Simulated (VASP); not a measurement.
Runs of VASP 6.6.1 on BePd. The structure is that of space group Pm-3m (No. 221), or close to it. The cells are those of the table. 

```tsv
cell	gap on the mesh (eV)	pressure (GPa)
a = 2.822 Å, 2 atoms	none	-9.0
a = 2.813 Å, angles 90.6°, 2 atoms	none	(a)
a = 2.813 Å, angles 88.8°, 2 atoms	none	-7.2
a = 2.813 Å, angles 91.1°, 2 atoms	none	-7.2
```

Alike in all rows: task electric field gradients; level LDA; potentials or basis VASP PAW LDA potentials, release 64 (Be, Pd); no spin polarisation; k mesh 12 × 12 × 12; cutoff (eV) 520; smearing fermi-dirac 0.08 eV.

Task: Fill in the values left out.

Result: (a) -7.3.

Caveats: the cell stands under tension.

A k mesh can miss the band edges, and the runs leave out spin-orbit coupling on Pd.

A gap of «none» marks levels without a gap at the run's occupations.

Cost: 4 timed runs behind this (inputs of 2 atoms) took 21 to 27 s of wall time each, on one MPI rank of Intel Xeon 8481C. Launch command: `mpirun -np 1 vasp_std > vasp.out`. The hosts were shared with other jobs.
